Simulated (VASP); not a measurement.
A run of VASP 6.6.1:

Contents of POSCAR:

```
Sn
1.0
   -1.7265390000      1.7755470000      2.3383420000
    1.7265390000     -1.7755470000      2.3383420000
    1.7265390000      1.7755470000     -2.3383420000
Sn
1
Direct
    0.0000000000      0.0000000000      0.0000000000
```

File INCAR.step1:

```
PREC = Accurate
ENCUT = 600
ISMEAR = -1
SIGMA = 0.05
LREAL = False
LASPH = True
NELM = 60
GGA = PE
ALGO = Normal
EDIFF = 1E-4
LWAVE = True
LCHARG = False
```

File INCAR.step2:

```
PREC = Accurate
ENCUT = 600
EDIFF = 1E-6
ISMEAR = -1
SIGMA = 0.05
LREAL = False
LASPH = True
NELM = 60
ALGO = Normal
ISIF = 3
LWAVE = False
LCHARG = False
METAGGA = R2SCAN
LMIXTAU = True
LUSE_VDW = True
IVDW_NL = 2
BPARAM = 11.95
CPARAM = 0.0093
IBRION = 2
NSW = 60
EDIFFG = -0.01
ISTART = 1
```

The input KPOINTS:

```
regular mesh
0
Gamma
  11 11 11
```

Potentials or basis: VASP PAW PBE potentials, release 64 (Sn_d).

The run is started by

```sh
$ cat potpaw_PBE.64/Sn_d/POTCAR > POTCAR
$ cp INCAR.step1 INCAR
$ mpirun -np 1 vasp_std > vasp.out
$ cp INCAR.step2 INCAR
$ mpirun -np 1 vasp_std > vasp.out
```

Hardware: 1 thread of AMD EPYC 9R45 96-Core Processor (Zen 5), with other jobs on the host.

Q: How long does it take, and how much memory?

A: It took 24 min on 1 thread of AMD EPYC 9R45 96-Core Processor (Zen 5), on a shared host, peak memory 0.31 GiB. Counts: k points 216, ion steps 10.
